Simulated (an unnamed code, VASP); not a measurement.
**One calculation of Zn, two programs**

```xyz
1
Lattice="0.0000 1.9656 1.9656 1.9656 0.0000 1.9656 1.9656 1.9656 0.0000" Properties=species:S:1:pos:R:3 pbc="T T T"
Zn    0.0000    0.0000    0.0000
```

Alike in both runs: task single point; functional LDA; k mesh 16 × 16 × 16; occupations fermi-dirac, width 0.1 eV; no spin polarisation.

```csv
,VASP,unnamed code
version,VASP 6.6.1,unnamed code
potentials or method,"VASP PAW LDA potentials, release 64 (Zn), cutoff 520 eV","plane waves (420 eV) with PAW, scalar-relativistic"
valence electrons in the cell,12,12
```

|  | VASP | unnamed code | unnamed code less VASP |
| --- | --- | --- | --- |
| pressure (GPa) | -8.0 | -8.5 | -0.48 |

LDA's correlation is that of Perdew and Zunger in VASP and of Perdew and Wang (1992) in the unnamed code.
